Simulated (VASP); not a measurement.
# LiMgOF (an interface model) in VASP: single point with PBEsol

Aim: the single point of LiMgOF (an interface model) with PBEsol.

All numbers are computed with VASP 6.6.1; they aren't measurements. Logs are shortened: lines on timing, memory, paths and dates and some standing lists are left out, and cuts for length are marked.

## (1) The cell of the first run

The cell holds layers of an interface, 16 atoms: a = 2.980 Å, b = 2.980 Å, c = 16.257 Å, α = 90.00°, β = 90.00°, γ = 90.00°.

## (2) Single point, PBEsol

INCAR

```
  ALGO = Normal
  EDIFF = 1E-6
  ENCUT = 650
  GGA = PS
  GGA_COMPAT = F
  ISIF = 2
  ISMEAR = 0
  LASPH = T
  LCHARG = F
  LREAL = F
  LWAVE = F
  NBANDS = 50
  NELM = 120
  PREC = Accurate
  SIGMA = 0.03
```

KPOINTS

```
k-points
0
Gamma
  8 8 2
```

POSCAR

```
LiMgOF
1.0
    2.9804863305      0.0000000000      0.0000000000
    0.0000000000      2.9804863305      0.0000000000
    0.0000000000      0.0000000000     16.2573894705
Mg O Li F
4 4 4 4
Direct
    0.0000000000      0.0000000000      0.0007740643
    0.5000000000      0.5000000000      0.1293909249
    1.0000000000      1.0000000000      0.2595132305
    0.5000000000      0.5000000000      0.3881300911
    0.5000000000      0.5000000000     -0.0009487144
    0.0000000000      1.0000000000      0.1297324283
    0.5000000000      0.5000000000      0.2591717271
    0.0000000000      1.0000000000      0.3898528698
    1.0000000000      1.0000000000      0.5129675425
    0.5000000000      0.5000000000      0.6352440636
    1.0000000000      1.0000000000      0.7536600918
    0.5000000000      0.5000000000      0.8759366129
    0.5000000000      0.5000000000      0.5159184469
    1.0000000000      1.0000000000      0.6344105819
    0.5000000000      0.5000000000      0.7544935736
    1.0000000000      1.0000000000      0.8729857085
```

Potentials or basis: VASP PAW PBE potentials, release 64 (Mg, O, Li_sv, F).

On the command line:

```bash
> cat potpaw_PBE.64/Mg/POTCAR potpaw_PBE.64/O/POTCAR potpaw_PBE.64/Li_sv/POTCAR potpaw_PBE.64/F/POTCAR > POTCAR
> mpirun -np 1 vasp_std > vasp.out
```

OUTCAR:

```text
EDIFF = 1E-6
   ENCUT = 650
   GGA = PS
   ISIF = 2
   ISMEAR = 0
   LASPH = T
   LREAL = F
   NELM = 120
   PREC = Accurate

 ion  position               nearest neighbor table
   1  0.000  0.000  0.001-  16 2.08   6 2.10   5 2.11   5 2.11   5 2.11   5 2.11  12 2.93  12 2.93
                            12 2.93  12 2.93   2 2.97   2 2.97   2 2.97   2 2.97
   2  0.500  0.500  0.129-   6 2.11   6 2.11   6 2.11   6 2.11   7 2.11   5 2.12   1 2.97   1 2.97
                             1 2.97   1 2.97   3 2.99   3 2.99   3 2.99   3 2.99
   3  0.000  0.000  0.260-   7 2.11   7 2.11   7 2.11   7 2.11   6 2.11   8 2.12   4 2.97   4 2.97
                             4 2.97   4 2.97   2 2.99   2 2.99   2 2.99   2 2.99
   4  0.500  0.500  0.388-  13 2.08   7 2.10   8 2.11   8 2.11   8 2.11   8 2.11   9 2.93   9 2.93
                             9 2.93   9 2.93   3 2.97   3 2.97   3 2.97   3 2.97
   5  0.500  0.500  0.999-  12 2.00   1 2.11   1 2.11   1 2.11   1 2.11   2 2.12
   6  0.000  0.000  0.130-   1 2.10   2 2.11   2 2.11   2 2.11   2 2.11   3 2.11
   7  0.500  0.500  0.259-   4 2.10   3 2.11   3 2.11   3 2.11   3 2.11   2 2.11
   8  0.000  0.000  0.390-   9 2.00   4 2.11   4 2.11   4 2.11   4 2.11   3 2.12
   9  0.000  0.000  0.513-  14 1.97   8 2.00  13 2.11  13 2.11  13 2.11  13 2.11   4 2.93   4 2.93
                             4 2.93   4 2.93
  10  0.500  0.500  0.635-  15 1.94  13 1.94  14 2.11  14 2.11  14 2.11  14 2.11
  11  0.000  0.000  0.754-  14 1.94  16 1.94  15 2.11  15 2.11  15 2.11  15 2.11
  12  0.500  0.500  0.876-  15 1.97   5 2.00  16 2.11  16 2.11  16 2.11  16 2.11   1 2.93   1 2.93
                             1 2.93   1 2.93
  13  0.500  0.500  0.516-  10 1.94   4 2.08   9 2.11   9 2.11   9 2.11   9 2.11
  14  0.000  0.000  0.634-  11 1.94   9 1.97  10 2.11  10 2.11  10 2.11  10 2.11
  15  0.500  0.500  0.754-  10 1.94  12 1.97  11 2.11  11 2.11  11 2.11  11 2.11
  16  0.000  0.000  0.873-  11 1.94   1 2.08  12 2.11  12 2.11  12 2.11  12 2.11

  LATTYP: Found a simple tetragonal cell.
 ALAT       =     2.9804863305
 C/A-ratio  =     5.4546096401

  Lattice vectors:

 A1 = (   2.9804863305,   0.0000000000,   0.0000000000)
 A2 = (   0.0000000000,   2.9804863305,   0.0000000000)
 A3 = (   0.0000000000,   0.0000000000,  16.2573894705)

Analysis of symmetry for initial positions (statically):
=====================================================================
 Subroutine PRICEL returns:
 Original cell was already a primitive cell.

 Routine SETGRP: Setting up the symmetry group for a
 simple tetragonal supercell.

 Subroutine GETGRP returns: Found 16 space group operations
 (whereof  8 operations were pure point group operations)
 out of a pool of 16 trial point group operations.

The static configuration has the point symmetry C_4v.
 The point group associated with its full space group is D_4h.

Analysis of symmetry for dynamics (positions and initial velocities):
=====================================================================
 Subroutine PRICEL returns:
 Original cell was already a primitive cell.

 Routine SETGRP: Setting up the symmetry group for a
 simple tetragonal supercell.

 Subroutine GETGRP returns: Found 16 space group operations
 (whereof  8 operations were pure point group operations)
 out of a pool of 16 trial point group operations.

The dynamic configuration has the point symmetry C_4v.
 The point group associated with its full space group is D_4h.

 Subroutine INISYM returns: Found 16 space group operations
 (whereof  8 operations are pure point group operations),
 and found     1 'primitive' translations

----------------------------------------------------------------------------------------

                                     Primitive cell

  volume of cell :     144.4192

  direct lattice vectors                    reciprocal lattice vectors
     2.980486330  0.000000000  0.000000000     0.335515714  0.000000000  0.000000000
     0.000000000  2.980486330  0.000000000     0.000000000  0.335515714  0.000000000
     0.000000000  0.000000000 16.257389471     0.000000000  0.000000000  0.061510490

  length of vectors
     2.980486330  2.980486330 16.257389471     0.335515714  0.335515714  0.061510490

  position of ions in fractional coordinates (direct lattice)
     0.000000000  0.000000000  0.000774064
     0.500000000  0.500000000  0.129390925
     0.000000000  0.000000000  0.259513230
     0.500000000  0.500000000  0.388130091
     0.500000000  0.500000000  0.999051286
     0.000000000  0.000000000  0.129732428
[... 8 lines left out ...]
     0.500000000  0.500000000  0.754493574
     0.000000000  0.000000000  0.872985709

  ion indices of the primitive-cell ions
   primitive index   ion index
                 1           1
                 2           2
                 3           3
                 4           4
                 5           5
                 6           6
[... 8 lines left out ...]
                15          15
                16          16

----------------------------------------------------------------------------------------

 KPOINTS: k-points

Automatic generation of k-mesh.
 Grid dimensions read from file:
 generate k-points for:    8    8    2

 Generating k-lattice:

  Cartesian coordinates                     Fractional coordinates (reciprocal lattice)
     0.041939464  0.000000000  0.000000000     0.125000000  0.000000000  0.000000000
     0.000000000  0.041939464  0.000000000     0.000000000  0.125000000  0.000000000
     0.000000000  0.000000000  0.030755245     0.000000000  0.000000000  0.500000000

  Length of vectors
     0.041939464  0.041939464  0.030755245

  Shift w.r.t. Gamma in fractional coordinates (k-lattice)
     0.000000000  0.000000000  0.000000000

 Subroutine IBZKPT returns following result:
 ===========================================

 Found     30 irreducible k-points:

 Following reciprocal coordinates:
            Coordinates               Weight
  0.000000  0.000000  0.000000      1.000000
  0.125000  0.000000  0.000000      4.000000
  0.250000  0.000000  0.000000      4.000000
  0.375000  0.000000  0.000000      4.000000
  0.500000  0.000000  0.000000      2.000000
  0.125000  0.125000  0.000000      4.000000
[... 16 lines left out ...]
  0.375000  0.125000  0.500000      8.000000
  0.500000  0.125000  0.500000      4.000000
 [... further k-points ...]
   k-points           NKPTS =     30   k-points in BZ     NKDIM =     30   number of bands    NBANDS=     50
   number of dos      NEDOS =    301   number of ions     NIONS =     16
   total plane-waves  NPLWV = 109760
   dimension x,y,z NGX =    28 NGY =   28 NGZ =  140
   dimension x,y,z NGXF=    56 NGYF=   56 NGZF=  280
   ions per type =               4   4   4   4
   NGX,Y,Z   is equivalent  to a cutoff of  15.62, 15.62, 14.32 a.u.
   NGXF,Y,Z  is equivalent  to a cutoff of  31.24, 31.24, 28.63 a.u.
 SYSTEM =  unknown system
   PREC   = accura    normal or accurate (medium, high low for compatibility)
   ISTART =      0    job   : 0-new  1-cont  2-samecut
   ICHARG =      2    charge: 1-file 2-atom 10-const
   ISPIN  =      1    spin polarized calculation?
   LNONCOLLINEAR =      F non collinear calculations
   LSORBIT =      F    spin-orbit coupling
   LASPH  =      T    aspherical Exc in radial PAW
   ENCUT  =  650.0 eV  47.77 Ry    6.91 a.u.   6.20  6.20 33.80*2*pi/ulx,y,z
   NELM   =    120;   NELMIN=  2; NELMDL= -5     # of ELM steps
   EDIFF  = 0.1E-05   stopping-criterion for ELM
   LREAL  =      F    real-space projection
   EDIFFG = 0.1E-04   stopping-criterion for IOM
   NSW    =      0    number of steps for IOM
   IBRION =     -1    ionic relax: 0-MD 1-quasi-New 2-CG
   NFREE  =      0    steps in history (QN), initial steepest desc. (CG)
   ISIF   =      2    stress and relaxation
   ISYM   =      2    0-nonsym 1-usesym 2-fastsym
   POTIM  = 0.5000    time-step for ionic-motion
   TEBEG  =    0.0;   TEEND  =   0.0 temperature during run
   PSTRESS=    0.0 pullay stress
   NELECT =      72.0000    total number of electrons
   NUPDOWN=      -1.0000    fix difference up-down
   EMIN   =  10.00;   EMAX   =-10.00  energy-range for DOS
   EFERMI =   0.00;   METHOD = LEGACY
   ISMEAR =     0;   SIGMA  =   0.03  broadening in eV -4-tet -1-fermi 0-gaus
   EFERMI_NEDOS =   21; number of points for ismear=-14 and -15
   IALGO  =     38    algorithm
   IMIX   =      4    mixing-type and parameters
     AMIX     =   0.40;   BMIX     =  1.00
     AMIX_MAG =   1.60;   BMIX_MAG =  1.00
  volume/ion in A,a.u.               =       9.03        60.91
  Fermi-wavevector in a.u.,A,eV,Ry     =   1.298107  2.453067 22.926945  1.685083
  Thomas-Fermi vector in A             =   2.429457
   LORBIT       =      0    0 simple, 1 ext, 2 COOP (PROOUT), +10 PAW based schemes
   GGA     = PS    functional components
   LHFCALC =     F    Hartree Fock is set to
   AEXX    =    0.0000 exact exchange contribution
   IVDW    =     0    specifies the selected vdW correction
   LEPSILON=     F    determine dielectric tensor
   LRPA    =     F    only Hartree local field effects (RPA)
 non-spin polarized calculation
 Gauss-broadening in eV      SIGMA  =   0.03
  energy-cutoff  :      650.00
  volume of cell :      144.42
 maximum number of plane-waves:      5472
 NGX is ok and might be reduce to    28
   NGX = 13   NGY = 13   NGZ = 67

 number of electron      72.0000007 magnetization

 Free energy of the ion-electron system (eV)
  ---------------------------------------------------
  ext. energy  EPLUGINS =         0.00000000
  ---------------------------------------------------
  free energy    TOTEN  =       -89.18119898 eV

  energy without entropy =      -89.18119898  energy(sigma->0) =      -89.18119898

 E-fermi :   2.4064     XC(G=0): -10.6281

 val. band max:        2.1351289073   @ k =   0.0000   0.0000   0.5000
 cond. band min:       7.1028317982   @ k =   0.0000   0.0000   0.0000
 fundamental gap:      4.9677028909
 Fermi energy:         2.4063505484

 k-point     1 :       0.0000    0.0000    0.0000
  band No.  band energies     occupation
      1     -40.8826      2.00000
      2     -40.8449      2.00000
      3     -40.6778      2.00000
      4     -40.6777      2.00000
      5     -20.3918      2.00000
      6     -20.3561      2.00000
[... 40 lines left out ...]
     47      14.0744      0.00000
     48      14.8237      0.00000

 k-point     2 :       0.1250    0.0000    0.0000
  band No.  band energies     occupation
      1     -40.8791      2.00000
      2     -40.8442      2.00000
      3     -40.6760      2.00000
      4     -40.6760      2.00000
      5     -20.3637      2.00000
      6     -20.3349      2.00000
[... 40 lines left out ...]
     47      14.1778      0.00000
     48      14.7435      0.00000

 k-point     3 :       0.2500    0.0000    0.0000
  band No.  band energies     occupation
      1     -40.8700      2.00000
      2     -40.8432      2.00000
      3     -40.6719      2.00000
      4     -40.6719      2.00000
      5     -20.2929      2.00000
      6     -20.2812      2.00000
[... 40 lines left out ...]
     47      14.3971      0.00000
     48      14.5457      0.00000

 k-point     4 :       0.3750    0.0000    0.0000
  band No.  band energies     occupation
      1     -40.8589      2.00000
      2     -40.8443      2.00000
      3     -40.6678      2.00000
      4     -40.6678      2.00000
      5     -20.2218      2.00000
      6     -20.2190      2.00000
[... 958 lines left out ...]
     47      14.0862      0.00000
     48      14.1642      0.00000

 k-point    23 :       0.3750    0.1250    0.5000
  band No.  band energies     occupation
      1     -40.8567      2.00000
      2     -40.8433      2.00000
      3     -40.6663      2.00000
      4     -40.6662      2.00000
      5     -20.1974      2.00000
      6     -20.1942      2.00000
[... 40 lines left out ...]
     47      14.2230      0.00000
     48      14.3248      0.00000

 k-point    24 :       0.5000    0.1250    0.5000
  band No.  band energies     occupation
      1     -40.8480      2.00000
      2     -40.8480      2.00000
      3     -40.6645      2.00000
      4     -40.6645      2.00000
      5     -20.1674      2.00000
      6     -20.1674      2.00000
[... 40 lines left out ...]
     47      14.3758      0.00000
     48      14.3758      0.00000

 [... further k-points ...]

 [bands above 48 left out]

------------------------ aborting loop because EDIFF is reached ----------------------------------------

  FORCE on cell =-STRESS in cart. coord.  units (eV):
  Direction    XX          YY          ZZ          XY          YZ          ZX
  --------------------------------------------------------------------------------------
  -------------------------------------------------------------------------------------
  Total       -3.5991364     -3.5991364     -0.8854232      0.0000000      0.0000000      0.0000000
  in kB      -39.9285751    -39.9285751     -9.8228250      0.0000000      0.0000000      0.0000000
  external PRESSURE =     -29.8933251 kB  Pullay stress =       0.0000000 kB

 VOLUME and BASIS-vectors are now :
 -----------------------------------------------------------------------------
  energy-cutoff  :      650.00
  volume of cell :      144.42
      direct lattice vectors                 reciprocal lattice vectors
     2.980486330  0.000000000  0.000000000     0.335515714  0.000000000  0.000000000
     0.000000000  2.980486330  0.000000000     0.000000000  0.335515714  0.000000000
     0.000000000  0.000000000 16.257389471     0.000000000  0.000000000  0.061510490

 POSITION                                       TOTAL-FORCE (eV/Angst)
 -----------------------------------------------------------------------------------
      0.00000      0.00000      0.01258         0.000000      0.000000     -0.001071
      1.49024      1.49024      2.10356         0.000000     -0.000000      0.001109
      0.00000      0.00000      4.21901         0.000000      0.000000     -0.001109
      1.49024      1.49024      6.30998         0.000000     -0.000000      0.001071
      1.49024      1.49024     16.24197         0.000000     -0.000000      0.017185
      0.00000      0.00000      2.10911         0.000000      0.000000      0.001711
[... 8 lines left out ...]
      1.49024      1.49024     12.26610        -0.000000     -0.000000      0.000990
      0.00000      0.00000     14.19247         0.000000     -0.000000      0.032212
 -----------------------------------------------------------------------------------
    total drift:                                0.000000      0.000000      0.000040

  FREE ENERGIE OF THE ION-ELECTRON SYSTEM (eV)
  ---------------------------------------------------
  free  energy   TOTEN  =       -89.1811989813 eV

  energy  without entropy=      -89.1811989813  energy(sigma->0) =      -89.18119898
```

Run time: 6.7 min. Hardware: 1 thread of Intel Xeon 8481C, shared host; peak memory 0.47 GiB.

Results:

```yaml
Free_energy: -89.1812 eV
Pressure: -3.0 GPa
Largest_force: 0.032 eV/Å
Band_gap_on_the_k_mesh: 4.97 eV
```

Forces in eV/Å, atoms in the order of the input:
```
Mg   0.000  0.000 -0.001
Mg   0.000  0.000  0.001
Mg   0.000  0.000 -0.001
Mg   0.000  0.000  0.001
O    0.000  0.000  0.017
O    0.000  0.000  0.002
O    0.000  0.000 -0.002
O    0.000  0.000 -0.017
Li   0.000  0.000  0.006
Li   0.000  0.000 -0.004
Li   0.000  0.000  0.004
Li   0.000  0.000 -0.006
F    0.000  0.000 -0.032
F    0.000  0.000 -0.001
F    0.000  0.000  0.001
F    0.000  0.000  0.032
```

Levels at points of the mesh, in eV from the valence-band top:
```tsv
k point	band 32	band 33	band 34	band 35	band 36	band 37	band 38	band 39	band 40	band 41
(0.00, 0.00, 0.00)	-0.35	-0.27	-0.27	0.00	0.00	4.97	5.98	6.27	8.02	8.16
(0.50, 0.00, 0.00)	-0.77	-0.58	-0.58	-0.39	-0.39	7.52	7.52	8.15	8.15	8.37
(0.50, 0.50, 0.00)	-1.53	-1.52	-1.52	-1.03	-1.03	9.40	9.40	10.25	10.25	10.33
(0.00, 0.00, 0.50)	-0.35	-0.27	-0.27	0.00	0.00	5.02	5.67	6.88	7.18	9.00
(0.50, 0.00, 0.50)	-0.77	-0.58	-0.58	-0.39	-0.39	7.56	7.56	7.99	7.99	8.54
(0.50, 0.50, 0.50)	-1.53	-1.52	-1.52	-1.03	-1.03	9.40	9.40	10.25	10.25	10.33
```

Caveat: the PAW data sets were made with another functional, which shifts forces and pressure a little.
